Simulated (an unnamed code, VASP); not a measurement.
**FeCo3 in VASP and in the unnamed code**

The input INCAR:

```
PREC     = Accurate       # precision mode
ENCUT    = 690            # plane-wave cutoff, eV
EDIFF    = 1E-6           # SCF threshold, eV
ISMEAR   = 0              # smearing method
SIGMA    = 0.1            # smearing width, eV
LREAL    = False          # projectors in reciprocal space
LASPH    = True           # aspherical terms in the spheres
NELM     = 200            # most SCF steps
ALGO     = Normal         # electronic algorithm
ISIF     = 2              # what is computed and relaxed
LWAVE    = False          # write WAVECAR
LCHARG   = False          # write CHGCAR
ISPIN    = 2              # spin polarisation
MAGMOM   = 2.62 1.76 1.76 1.72 # initial moments
LORBIT   = 11             # projections on sites
LMAXMIX  = 4              # l up to which the mixer works
GGA      = PS             # functional
NBANDS   = 46             # bands
GGA_COMPAT= False
```

KPOINTS

```
regular mesh
0
Gamma
  2 2 2
```

File POSCAR:

```
FeCo3
1.0
    3.5721540735     -0.0275255438     -0.0181245131
   -0.0275255438      3.5689489459     -0.0232513138
   -0.0181245131     -0.0232513138      3.5075469810
Fe Co
1 3
Direct
    0.0260725471      0.0326027914     -0.0477834004
    0.4579454134      0.4883795985     -0.0513251958
    0.5097400828     -0.0474838799      0.5185504739
    0.0107045508      0.4478103975      0.4990532067
```

Input for the unnamed code:

```yaml
crystal:
  lattice:
    - [3.5721540735, -0.0275255438, -0.0181245131]
    - [-0.0275255438, 3.5689489459, -0.0232513138]
    - [-0.0181245131, -0.0232513138, 3.507546981]
  atoms:
    - { symbol: Fe, position: [0.0260725471, 0.0326027914, -0.0477834004], spin: 2.62 }
    - { symbol: Co, position: [0.4579454134, 0.4883795985, -0.0513251958], spin: 1.76 }
    - { symbol: Co, position: [0.5097400828, -0.0474838799, 0.5185504739], spin: 1.76 }
    - { symbol: Co, position: [0.0107045508, 0.4478103975, 0.4990532067], spin: 1.72 }
basis:
  ecutwfc: 420
kpoints:
  mp_grid: { grid: [2, 2, 2] }
hamiltonian:
  xc: pbesol
scf:
  occupations: { method: gaussian, width: 0.1 }
output:
  forces: true
  stress: true
  eigenvalues: true
  populations: true
magnetization:
  spin_polarized: true
```

Change from the starting cell: kmesh displaced: [2, 2, 2] Gamma-centred.

Alike in both runs: task single point; functional PBEsol; k mesh 2 × 2 × 2; occupations gaussian, width 0.1 eV; collinear spin.

```csv
,VASP,unnamed code
version,VASP 6.6.1,unnamed code
potentials or method,"VASP PAW PBE potentials, release 64 (Fe_sv, Co_sv)","scalar-relativistic, plane waves, PAW"
plane-wave cutoff (eV),690,420
valence electrons in the cell,67,67
```

|  | VASP | unnamed code | unnamed code less VASP |
| --- | --- | --- | --- |
| gap on the k mesh at the Fermi level (eV) | none | none | - |
| pressure (GPa) | -1.2 | -0.3 | +0.95 |
| traceless stress, the component that is largest in VASP (GPa) | -3.70 | -3.64 | +0.063 |
| rms of the force components (eV/Å) | 1.184 | 1.183 | -0.0010 |
| net moment per atom (μB) | 1.71 | 1.71 | -0.004 |
| size of the moment on the site where the two differ most (μB) | 2.42 | 2.40 | -0.018 |

VASP's potentials were made for PBE, not for PBEsol. Site moments also hang on the region over which each program counts them. Atom by atom the forces differ by 0.003 eV/Å (rms over components). A gap of «none» marks a metal or a gap that the smearing closes.

The k mesh is coarse, so the values compare programs but aren't converged.

Time and hardware:

- unnamed code: 3.9 s of wall time on 1 thread of an Intel Xeon 6975P-C (Granite Rapids), started by `dft run input.yaml --threads 1 --pin off --max-ram 2560MiB --backend cpu --events-out ev --progress --plain --runs-dir out`.

Each run was timed once on a host shared with other jobs, which can slow it. A run may also have computed things that aren't shown. The unnamed code was a development build.
